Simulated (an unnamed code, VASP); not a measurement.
## Two plane-wave programs on CuSbSe4

```
Cu Sb Se
1.0
     3.87414    0.00000    0.00000
    -1.93707    3.35510    0.00000
     0.00000    0.00000   10.59881
Cu Sb Se
1 1 4
Direct
  0.66667 0.33333 0.50000
  0.66667 0.33333 0.00000
  0.33333 0.66667 0.61884
  0.00000 0.00000 0.82452
  0.00000 0.00000 0.17548
  0.33333 0.66667 0.38116
```

Change from the starting cell: species swapped into the TaWSe4 type (P-6m2, No. 187).

Alike in both runs: functional PBE; k mesh 4 × 4 × 1; occupations gaussian, width 0.15 eV; collinear spin.

The unnamed code relaxed the structure, and its values are those at the end. VASP's run is a single point on that final structure, the one shown.

|  | VASP | unnamed code |
| --- | --- | --- |
| version | VASP 6.6.1 | unnamed code |
| potentials or method | VASP PAW PBE potentials, release 64 (Cu, Sb, Se) | scalar-relativistic, plane waves, PAW |
| plane-wave cutoff (eV) | 520 | 420 |
| valence electrons in the cell | 40 | 98 |

```tsv
	VASP	unnamed code	unnamed code less VASP
gap on the k mesh at the Fermi level (eV)	none	none	-
pressure (GPa)	0.6	0.6	+0.01
rms of the force components (eV/Å)	0.027	0.022	-0.0054
net moment per atom (μB)	0.00	0.00	0.000
```

A gap of «none» marks a metal or a gap that the smearing closes. The functional is the same, so the differences come from potentials, cutoffs and numerics. VASP's potentials hold 40 valence electrons a cell and the unnamed code's 98, so a difference there can come from the potentials and not from the codes. The unnamed code's warnings: seeded moment not kept.

The k mesh is coarse, so the values compare programs but aren't converged. Neither program's run includes spin-orbit coupling.

How long it took:

|  | unnamed code | VASP |
| --- | --- | --- |
| wall time | 159 s | not given |
| run on | 1 thread | 1 core |
| processor | Arm Neoverse V1 | Intel Xeon 6975P-C (Granite Rapids) |
| launch command | `dft run input.yaml --threads 1 --pin off --max-ram 2560MiB --backend cpu --events-out ev --progress --plain --runs-dir out` | `mpirun -np 1 vasp_std > vasp.out` |

Each time is that of a single run on a host shared with other jobs, which can slow it. The unnamed code's time covers its whole relaxation, of 14 steps. The unnamed code was a development build. These times show the scale of the cost.
